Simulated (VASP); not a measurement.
# NbBiF (P4/mmm) in VASP: notebook

The runs below take NbBiF through single point, with PBE.

Program: VASP 6.6.1. These are calculated values, not measurements. Logs are shortened: lines on timing, memory, paths and dates and some standing lists are left out, and cuts for length are marked.

**1. The cell of the first run**

It takes space group P4/mmm (No. 123, tetragonal). The conventional cell has a = 3.985 Å, b = 3.985 Å, c = 4.186 Å, α = 90.00°, β = 90.00°, γ = 90.00°. Nb (site symmetry 4/mmm) has 2 F at 2.09 Å within 2.8 Å. Within 3.7 Å of Bi (site symmetry 4/mmm) lie 4 F at 2.82 Å and 8 Nb at 3.51 Å. F (site symmetry 4/mmm) has 2 Nb at 2.09 Å and 4 Bi at 2.82 Å within 2.9 Å.

The cell was generated, and may not be a known phase.

**2. Single point, PBE**

Input file INCAR:

```
SYSTEM = NbBiF
ALGO     = Normal         ! electronic algorithm
EDIFF    = 1E-6           ! SCF threshold, eV
ENCUT    = 600            ! plane-wave cutoff, eV
GGA      = PE             ! functional
GGA_COMPAT= .FALSE.      
ISIF     = 2              ! what is computed and relaxed
ISMEAR   = 0              ! smearing method
LASPH    = .TRUE.         ! aspherical terms in the spheres
LCHARG   = .FALSE.        ! write CHGCAR
LREAL    = .FALSE.        ! projectors in reciprocal space
LWAVE    = .FALSE.        ! write WAVECAR
NBANDS   = 24             ! bands
NELM     = 120            ! most SCF steps
PREC     = Accurate       ! precision mode
SIGMA    = 0.1            ! smearing width, eV
```

Input file KPOINTS:

```
k-points
0
G
  4 4 4
  0 0 0
```

Input file POSCAR:

```
NbBiF
1.0
    3.9845717400      0.0000000000      0.0000000000
    0.0000000000      3.9845717400      0.0000000000
    0.0000000000      0.0000000000      4.1863335800
Nb Bi F
1 1 1
Direct
    0.5000000000      0.5000000000      0.5000000000
    0.0000000000      0.0000000000      0.0000000000
    0.5000000000      0.5000000000      0.0000000000
```

Potentials or basis: VASP PAW PBE potentials, release 64 (Nb_sv, Bi_d, F).

The run is started by

```
cat potpaw_PBE.64/Nb_sv/POTCAR potpaw_PBE.64/Bi_d/POTCAR potpaw_PBE.64/F/POTCAR > POTCAR
mpirun -np 1 vasp_std > vasp.out
```

OUTCAR:

```text
SYSTEM = NbBiF
   EDIFF = 1E-6
   ENCUT = 600
   GGA = PE
   ISIF = 2
   ISMEAR = 0
   LASPH = .TRUE.
   LREAL = .FALSE.
   NELM = 120
   PREC = Accurate

 ion  position               nearest neighbor table
   1  0.500  0.500  0.500-   3 2.09   3 2.09
   2  0.000  0.000  0.000-   3 2.82   3 2.82   3 2.82   3 2.82
   3  0.500  0.500  0.000-   1 2.09   1 2.09   2 2.82   2 2.82   2 2.82   2 2.82

  LATTYP: Found a simple tetragonal cell.
 ALAT       =     3.9845717400
 C/A-ratio  =     1.0506357654

  Lattice vectors:

 A1 = (   3.9845717400,   0.0000000000,   0.0000000000)
 A2 = (   0.0000000000,   3.9845717400,   0.0000000000)
 A3 = (   0.0000000000,   0.0000000000,   4.1863335800)

Analysis of symmetry for initial positions (statically):
=====================================================================
 Subroutine PRICEL returns:
 Original cell was already a primitive cell.

 Routine SETGRP: Setting up the symmetry group for a
 simple tetragonal supercell.

 Subroutine GETGRP returns: Found 16 space group operations
 (whereof 16 operations were pure point group operations)
 out of a pool of 16 trial point group operations.

The static configuration has the point symmetry D_4h.

Analysis of symmetry for dynamics (positions and initial velocities):
=====================================================================
 Subroutine PRICEL returns:
 Original cell was already a primitive cell.

 Routine SETGRP: Setting up the symmetry group for a
 simple tetragonal supercell.

 Subroutine GETGRP returns: Found 16 space group operations
 (whereof 16 operations were pure point group operations)
 out of a pool of 16 trial point group operations.

The dynamic configuration has the point symmetry D_4h.

 Subroutine INISYM returns: Found 16 space group operations
 (whereof 16 operations are pure point group operations),
 and found     1 'primitive' translations

----------------------------------------------------------------------------------------

                                     Primitive cell

  volume of cell :      66.4656

  direct lattice vectors                    reciprocal lattice vectors
     3.984571740  0.000000000  0.000000000     0.250968000  0.000000000  0.000000000
     0.000000000  3.984571740  0.000000000     0.000000000  0.250968000  0.000000000
     0.000000000  0.000000000  4.186333580     0.000000000  0.000000000  0.238872508

  length of vectors
     3.984571740  3.984571740  4.186333580     0.250968000  0.250968000  0.238872508

  position of ions in fractional coordinates (direct lattice)
     0.500000000  0.500000000  0.500000000
     0.000000000  0.000000000  0.000000000
     0.500000000  0.500000000  0.000000000

  ion indices of the primitive-cell ions
   primitive index   ion index
                 1           1
                 2           2
                 3           3

----------------------------------------------------------------------------------------

 KPOINTS: k-points

Automatic generation of k-mesh.
 Grid dimensions read from file:
 generate k-points for:    4    4    4

 Generating k-lattice:

  Cartesian coordinates                     Fractional coordinates (reciprocal lattice)
     0.062742000  0.000000000  0.000000000     0.250000000  0.000000000  0.000000000
     0.000000000  0.062742000  0.000000000     0.000000000  0.250000000  0.000000000
     0.000000000  0.000000000  0.059718127     0.000000000  0.000000000  0.250000000

  Length of vectors
     0.062742000  0.062742000  0.059718127

  Shift w.r.t. Gamma in fractional coordinates (k-lattice)
     0.000000000  0.000000000  0.000000000

 Subroutine IBZKPT returns following result:
 ===========================================

 Found     18 irreducible k-points:

 Following reciprocal coordinates:
            Coordinates               Weight
  0.000000  0.000000  0.000000      1.000000
  0.250000  0.000000  0.000000      4.000000
  0.500000  0.000000  0.000000      2.000000
  0.250000  0.250000  0.000000      4.000000
  0.500000  0.250000  0.000000      4.000000
  0.500000  0.500000  0.000000      1.000000
[... 10 lines left out ...]
  0.500000  0.250000  0.500000      4.000000
  0.500000  0.500000  0.500000      1.000000
   k-points           NKPTS =     18   k-points in BZ     NKDIM =     18   number of bands    NBANDS=     24
   number of dos      NEDOS =    301   number of ions     NIONS =      3
   total plane-waves  NPLWV =  36864
   dimension x,y,z NGX =    32 NGY =   32 NGZ =   36
   dimension x,y,z NGXF=    64 NGYF=   64 NGZF=   72
   ions per type =               1   1   1
   NGX,Y,Z   is equivalent  to a cutoff of  13.35, 13.35, 14.30 a.u.
   NGXF,Y,Z  is equivalent  to a cutoff of  26.70, 26.70, 28.59 a.u.
 SYSTEM =  NbBiF
   PREC   = accura    normal or accurate (medium, high low for compatibility)
   ISTART =      0    job   : 0-new  1-cont  2-samecut
   ICHARG =      2    charge: 1-file 2-atom 10-const
   ISPIN  =      1    spin polarized calculation?
   LNONCOLLINEAR =      F non collinear calculations
   LSORBIT =      F    spin-orbit coupling
   LASPH  =      T    aspherical Exc in radial PAW
   ENCUT  =  600.0 eV  44.10 Ry    6.64 a.u.   7.96  7.96  8.36*2*pi/ulx,y,z
   NELM   =    120;   NELMIN=  2; NELMDL= -5     # of ELM steps
   EDIFF  = 0.1E-05   stopping-criterion for ELM
   LREAL  =      F    real-space projection
   EDIFFG = 0.1E-04   stopping-criterion for IOM
   NSW    =      0    number of steps for IOM
   IBRION =     -1    ionic relax: 0-MD 1-quasi-New 2-CG
   NFREE  =      0    steps in history (QN), initial steepest desc. (CG)
   ISIF   =      2    stress and relaxation
   ISYM   =      2    0-nonsym 1-usesym 2-fastsym
   POTIM  = 0.5000    time-step for ionic-motion
   TEBEG  =    0.0;   TEEND  =   0.0 temperature during run
   PSTRESS=    0.0 pullay stress
   NELECT =      35.0000    total number of electrons
   NUPDOWN=      -1.0000    fix difference up-down
   EMIN   =  10.00;   EMAX   =-10.00  energy-range for DOS
   EFERMI =   0.00;   METHOD = LEGACY
   ISMEAR =     0;   SIGMA  =   0.10  broadening in eV -4-tet -1-fermi 0-gaus
   EFERMI_NEDOS =   21; number of points for ismear=-14 and -15
   IALGO  =     38    algorithm
   IMIX   =      4    mixing-type and parameters
     AMIX     =   0.40;   BMIX     =  1.00
     AMIX_MAG =   1.60;   BMIX_MAG =  1.00
  volume/ion in A,a.u.               =      22.16       149.51
  Fermi-wavevector in a.u.,A,eV,Ry     =   1.322001  2.498220 23.778722  1.747687
  Thomas-Fermi vector in A             =   2.451714
   LORBIT       =      0    0 simple, 1 ext, 2 COOP (PROOUT), +10 PAW based schemes
   GGA     = PE    functional components
   LHFCALC =     F    Hartree Fock is set to
   AEXX    =    0.0000 exact exchange contribution
   IVDW    =     0    specifies the selected vdW correction
   LEPSILON=     F    determine dielectric tensor
   LRPA    =     F    only Hartree local field effects (RPA)
 non-spin polarized calculation
 Gauss-broadening in eV      SIGMA  =   0.10
  energy-cutoff  :      600.00
  volume of cell :       66.47
 maximum number of plane-waves:      2252
 NGX is ok and might be reduce to    32

 number of electron      35.0000004 magnetization

 Free energy of the ion-electron system (eV)
  ---------------------------------------------------
  ext. energy  EPLUGINS =         0.00000000
  ---------------------------------------------------
  free energy    TOTEN  =       -16.37590602 eV

  energy without entropy =      -16.34758534  energy(sigma->0) =      -16.36174568

 E-fermi :   7.0409     XC(G=0): -10.4054

 val. band max:        6.9262721213   @ k =   0.2500   0.0000   0.0000
 cond. band min:       7.0456891911   @ k =   0.2500   0.2500   0.2500
 fundamental gap:      0.1194170698
 Fermi energy:         7.0409141854

 k-point     1 :       0.0000    0.0000    0.0000
  band No.  band energies     occupation
      1     -49.0578      2.00000
      2     -25.4459      2.00000
      3     -24.8869      2.00000
      4     -24.8869      2.00000
      5     -18.9051      2.00000
      6     -15.7084      2.00000
[... 16 lines left out ...]
     23      10.1821      0.00000
     24      13.9441      0.00000

 k-point     2 :       0.2500    0.0000    0.0000
  band No.  band energies     occupation
      1     -49.0572      2.00000
      2     -25.4449      2.00000
      3     -24.9008      2.00000
      4     -24.8859      2.00000
      5     -18.8887      2.00000
      6     -15.6987      2.00000
[... 16 lines left out ...]
     23      10.5902      0.00000
     24      14.2015      0.00000

 k-point     3 :       0.5000    0.0000    0.0000
  band No.  band energies     occupation
      1     -49.0567      2.00000
      2     -25.4438      2.00000
      3     -24.9147      2.00000
      4     -24.8850      2.00000
      5     -18.8722      2.00000
      6     -15.7062      2.00000
[... 16 lines left out ...]
     23      10.2576      0.00000
     24      12.9575      0.00000

 k-point     4 :       0.2500    0.2500    0.0000
  band No.  band energies     occupation
      1     -49.0567      2.00000
      2     -25.4437      2.00000
      3     -24.8999      2.00000
      4     -24.8993      2.00000
      5     -18.8859      2.00000
      6     -15.6911      2.00000
[... 16 lines left out ...]
     23      11.5766      0.00000
     24      13.9045      0.00000

 k-point     5 :       0.5000    0.2500    0.0000
  band No.  band energies     occupation
      1     -49.0561      2.00000
      2     -25.4426      2.00000
      3     -24.9131      2.00000
      4     -24.8983      2.00000
      5     -18.8831      2.00000
      6     -15.6801      2.00000
[... 289 lines left out ...]
 k-point    16 :       0.2500    0.2500    0.5000
  band No.  band energies     occupation
      1     -49.0545      2.00000
      2     -25.6939      2.00000
      3     -24.8962      2.00000
      4     -24.8962      2.00000
      5     -18.2246      2.00000
      6     -15.6901      2.00000
[... 16 lines left out ...]
     23      11.6373      0.00000
     24      13.2556      0.00000

 k-point    17 :       0.5000    0.2500    0.5000
  band No.  band energies     occupation
      1     -49.0539      2.00000
      2     -25.6922      2.00000
      3     -24.9096      2.00000
      4     -24.8950      2.00000
      5     -18.2237      2.00000
      6     -15.6779      2.00000
[... 16 lines left out ...]
     23      12.0039      0.00000
     24      12.2036      0.00000

 k-point    18 :       0.5000    0.5000    0.5000
  band No.  band energies     occupation
      1     -49.0534      2.00000
      2     -25.6910      2.00000
      3     -24.9085      2.00000
      4     -24.9085      2.00000
      5     -18.2376      2.00000
      6     -15.6494      2.00000
[... 16 lines left out ...]
     23       9.4815      0.00000
     24      10.0477      0.00000

------------------------ aborting loop because EDIFF is reached ----------------------------------------

  FORCE on cell =-STRESS in cart. coord.  units (eV):
  Direction    XX          YY          ZZ          XY          YZ          ZX
  --------------------------------------------------------------------------------------
  -------------------------------------------------------------------------------------
  Total       -0.8483470     -0.8483470     -5.5982130      0.0000000      0.0000000      0.0000000
  in kB      -20.4497022    -20.4497022   -134.9468857      0.0000000      0.0000000      0.0000000
  external PRESSURE =     -58.6154301 kB  Pullay stress =       0.0000000 kB

 VOLUME and BASIS-vectors are now :
 -----------------------------------------------------------------------------
  energy-cutoff  :      600.00
  volume of cell :       66.47
      direct lattice vectors                 reciprocal lattice vectors
     3.984571740  0.000000000  0.000000000     0.250968000  0.000000000  0.000000000
     0.000000000  3.984571740  0.000000000     0.000000000  0.250968000  0.000000000
     0.000000000  0.000000000  4.186333580     0.000000000  0.000000000  0.238872508

 POSITION                                       TOTAL-FORCE (eV/Angst)
 -----------------------------------------------------------------------------------
      1.99229      1.99229      2.09317         0.000000      0.000000      0.000000
      0.00000      0.00000      0.00000         0.000000      0.000000      0.000000
      1.99229      1.99229      0.00000         0.000000      0.000000      0.000000
 -----------------------------------------------------------------------------------
    total drift:                                0.000000     -0.000000     -0.000000

  FREE ENERGIE OF THE ION-ELECTRON SYSTEM (eV)
  ---------------------------------------------------
  free  energy   TOTEN  =       -16.3759060233 eV

  energy  without entropy=      -16.3475853446  energy(sigma->0) =      -16.36174568
```

It took 32 s on 1 thread of Intel Xeon (Emerald Rapids), shared host; peak memory 0.2 GiB.

What came out:

```
Free energy            : -16.3759 eV
Pressure               : -5.9 GPa
Band gap on the k mesh : zero (an odd number of electrons rules out a gap without spin polarisation)
```

Stress tensor (GPa, compression positive):
```
 -2.04   0.00   0.00
  0.00  -2.04   0.00
  0.00   0.00 -13.49
```

Caveat: the k points lie up to 0.39 Å⁻¹ apart, too coarse for converged energies and pressures of a metal; spin-orbit coupling is left out, which moves the levels of the heavy elements.

**3. Single point, PBE, collinear spin**

Input file INCAR:

```
ALGO = Normal ; EDIFF = 1E-6
ENCUT = 600 ; GGA = PE
GGA_COMPAT = False ; ISIF = 2
ISMEAR = 0 ; ISPIN = 2
LASPH = True ; LCHARG = True
LELF = True ; LMAXMIX = 4
LORBIT = 11 ; LREAL = False
LVHAR = True ; LWAVE = False
MAGMOM = 0.86 -0.06 0.05 ; NBANDS = 28
NELM = 200 ; PREC = Accurate
SIGMA = 0.1
```

Input file KPOINTS:

```
k-points
0
Gamma
  4 4 4
```

POSCAR is that of step 2.

Potentials or basis: VASP PAW PBE potentials, release 64 (Nb_sv, Bi_d, F).

The run is started by

```
cat potpaw_PBE.64/Nb_sv/POTCAR potpaw_PBE.64/Bi_d/POTCAR potpaw_PBE.64/F/POTCAR > POTCAR
mpirun -np 1 vasp_std > vasp.out
```

OUTCAR:

```text
EDIFF = 1E-6
   ENCUT = 600
   GGA = PE
   ISIF = 2
   ISMEAR = 0
   ISPIN = 2
   LASPH = True
   LORBIT = 11
   LREAL = False
   NELM = 200
   PREC = Accurate

 ion  position               nearest neighbor table
   1  0.500  0.500  0.500-   3 2.09   3 2.09
   2  0.000  0.000  0.000-   3 2.82   3 2.82   3 2.82   3 2.82
   3  0.500  0.500  0.000-   1 2.09   1 2.09   2 2.82   2 2.82   2 2.82   2 2.82

  LATTYP: Found a simple tetragonal cell.
 ALAT       =     3.9845717400
 C/A-ratio  =     1.0506357654

  Lattice vectors:

 A1 = (   3.9845717400,   0.0000000000,   0.0000000000)
 A2 = (   0.0000000000,   3.9845717400,   0.0000000000)
 A3 = (   0.0000000000,   0.0000000000,   4.1863335800)

Analysis of symmetry for initial positions (statically):
=====================================================================
 Subroutine PRICEL returns:
 Original cell was already a primitive cell.

[... 756 lines left out ...]
      6     -15.7361      1.00000
[... 547 lines left out ...]
     27      21.4042      0.00000
     28      22.4776      0.00000

------------------------ aborting loop because EDIFF is reached ----------------------------------------

  FORCE on cell =-STRESS in cart. coord.  units (eV):
  Direction    XX          YY          ZZ          XY          YZ          ZX
  --------------------------------------------------------------------------------------
  -------------------------------------------------------------------------------------
  Total       -0.7852471     -0.7852471     -3.4776716      0.0000000      0.0000000     -0.0000000
  in kB      -18.9286575    -18.9286575    -83.8304934      0.0000000      0.0000000     -0.0000000
  external PRESSURE =     -40.5626028 kB  Pullay stress =       0.0000000 kB

 VOLUME and BASIS-vectors are now :
 -----------------------------------------------------------------------------
  energy-cutoff  :      600.00
  volume of cell :       66.47
      direct lattice vectors                 reciprocal lattice vectors
     3.984571740  0.000000000  0.000000000     0.250968000  0.000000000  0.000000000
     0.000000000  3.984571740  0.000000000     0.000000000  0.250968000  0.000000000
     0.000000000  0.000000000  4.186333580     0.000000000  0.000000000  0.238872508

 POSITION                                       TOTAL-FORCE (eV/Angst)
 -----------------------------------------------------------------------------------
      1.99229      1.99229      2.09317         0.000000      0.000000      0.000000
      0.00000      0.00000      0.00000         0.000000      0.000000      0.000000
      1.99229      1.99229      0.00000         0.000000      0.000000      0.000000
 -----------------------------------------------------------------------------------
    total drift:                                0.000000     -0.000000     -0.000000

  FREE ENERGIE OF THE ION-ELECTRON SYSTEM (eV)
  ---------------------------------------------------
  free  energy   TOTEN  =       -16.4752762698 eV

  energy  without entropy=      -16.4577562763  energy(sigma->0) =      -16.46651627

 total charge

# of ion       s       p       d       tot
------------------------------------------
    1        2.125   5.948   2.338  10.411
    2        1.547   1.238   9.914  12.699
    3        1.744   4.377   0.000   6.122
--------------------------------------------------
tot          5.416  11.564  12.253  29.232

 magnetization (x)

# of ion       s       p       d       tot
------------------------------------------
    1        0.020   0.009   1.216   1.244
    2        0.009  -0.092   0.009  -0.074
    3       -0.001   0.033   0.000   0.032
--------------------------------------------------
tot          0.027  -0.050   1.225   1.202
```

stdout:

```text
POSCAR found type information on POSCAR NbBiF
 POSCAR found :  3 types and       3 ions
 scaLAPACK will be used
 LDA part: xc-table for (Slater+PW92), standard interpolation
 POSCAR, INCAR and KPOINTS ok, starting setup
 FFT: planning ... GRIDC
 FFT: planning ... GRID_SOFT
 FFT: planning ... GRID
 WAVECAR not read
 entering main loop
```

It took 81 s on 1 thread of Intel Xeon (Emerald Rapids), shared host; peak memory 0.26 GiB.

Results:

| Item | Value |
| --- | --- |
| Free energy | -16.4753 eV |
| Pressure | -4.1 GPa |
| Net moment | 1.62 μB per cell |
| Site moments | Nb +1.24; Bi -0.07; F +0.03 μB |
| Valence electrons inside the program's atomic spheres | Nb 10.41; Bi 12.70; F 6.12 |

Caveat: the k points lie up to 0.39 Å⁻¹ apart; spin-orbit coupling is left out, which moves the levels of the heavy elements.

The gap in the log of VASP goes by the Fermi energy; the results here count the filled bands.